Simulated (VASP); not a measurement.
Input of a VASP 6.6.1 run:

INCAR

```
PREC = Accurate
ENCUT = 600
EDIFF = 1E-6
ISMEAR = 0
SIGMA = 0.0441
LREAL = False
LASPH = True
NELM = 200
ALGO = Normal
ISIF = 2
LWAVE = False
LCHARG = False
ISPIN = 2
MAGMOM = 1.7 1.7 0 0
LORBIT = 11
LMAXMIX = 4
LDAU = True
LDAUTYPE = 2
LDAUL = 2 -1
LDAUU = 5.08 0
LDAUJ = 0 0
LDAUPRINT = 1
GGA = PE
NBANDS = 28
GGA_COMPAT = False
```

The input KPOINTS:

```
Automatic mesh
0
Gamma
  6 6 5
```

Contents of POSCAR:

```
NiO
1.0
    2.0543573300      2.0543573300      0.0000000000
   -2.0543573300      2.0543573300      0.0000000000
    0.0000000000      0.0000000000      4.1087146700
Ni O
2 2
Direct
    0.0000000000      0.0000000000      0.0000000000
    0.5000000000      0.5000000000      0.5000000000
    0.0000000000      0.0000000000      0.5000000000
    0.5000000000      0.5000000000      0.0000000000
```

Potentials or basis: VASP PAW PBE potentials, release 64 (Ni, O).

Command:

```console
$ cat potpaw_PBE.64/Ni/POTCAR potpaw_PBE.64/O/POTCAR > POTCAR
$ mpirun -np 1 vasp_std > vasp.out
```

**Question.** Estimate the band gap on the k mesh.

**Answer.** 1.82 eV.

**Question.** What does it give for the pressure?

**Answer.** 14.6 GPa.

**Question.** What does it give for the site moments?

**Answer.** Ni +1.78; O +0.21 μB.

**Question.** What does it give for the net moment?

**Answer.** 4.00 μB per cell.

Eigenvalues of the final occupation matrices:
```
    site  spin  trace               eigenvalues
site 1 d     1   5.03  0.98 0.98 0.98 1.04 1.04
site 1 d     2   3.27  0.16 0.16 0.98 0.98 0.98
site 2 d     1   5.03  0.98 0.98 0.98 1.04 1.04
site 2 d     2   3.27  0.16 0.16 0.98 0.98 0.98
```

Caveat: the cell stands under pressure. The state reached can hang on the start; a lower one may exist.

The PBE+U single point behind this (4 atoms in its input) needed 45 s of wall time on one MPI rank of Intel Xeon 8481C. The host was shared with other jobs.
